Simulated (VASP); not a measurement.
**Ga2Ge2O3: single point with PBE**

The system is Ga2Ge2O3.

```xyz
7
Lattice="3.7665 0.0000 0.0000 -1.8832 3.2619 0.0000 0.0000 0.0000 9.6535" Properties=species:S:1:pos:R:3 pbc="T T T"
Ga    0.0000    0.0000    2.6825
Ga    0.0000    0.0000    6.9710
Ge    0.0000    0.0000    0.0000
Ge    1.8832    1.0873    4.8267
O     0.0000    2.1746    0.0000
O     1.8832    1.0873    0.0000
O     0.0000    0.0000    4.8267
```

The cell was generated, and may not be a known phase.

```yaml
Program: VASP 6.6.1
Task: single point
Functional: PBE
Potentials_or_basis: VASP PAW PBE potentials, release 64 (Ga_d, Ge_d, O)
Cutoff: 600 eV
k_mesh: 3 × 3 × 2
Occupations: gaussian, width 0.15 eV
Spin: no spin polarisation
Dipole_correction: no
Further_INCAR_settings: ALGO = Normal; EDIFF = 1e-06; NBANDS = 45
```

The pressure is 0.3 GPa. The largest force is 0.056 eV/Å and the band gap on the k mesh is 0.31 eV (least direct gap 0.34 eV).

Forces in eV/Å, atoms in the order of the input:
```
Ga   0.000  0.000 -0.056
Ga   0.000  0.000  0.056
Ge   0.000  0.000  0.000
Ge   0.000  0.000  0.000
O    0.000  0.000  0.000
O    0.000  0.000  0.000
O    0.000  0.000  0.000
```

Stress tensor (GPa, compression positive):
```
0.20 0.00 0.00
0.00 0.20 0.00
0.00 0.00 0.61
```

Levels at points of the mesh, in eV from the valence-band top:
| k point | band 34 | band 35 | band 36 | band 37 | band 38 | band 39 |
| --- | --- | --- | --- | --- | --- | --- |
| (0.00, 0.00, 0.00) | -2.77 | -2.35 | -0.60 | 0.91 | 3.10 | 3.10 |
| (0.00, 0.00, 0.50) | -2.77 | -2.31 | -0.60 | 1.75 | 1.95 | 3.10 |

Run time: 66 s on 1 thread of Intel Xeon 8481C, with other jobs on the host, peak memory 0.27 GiB.

Caveat: the k points lie up to 0.64 Å⁻¹ apart. A k mesh can miss the band edges.
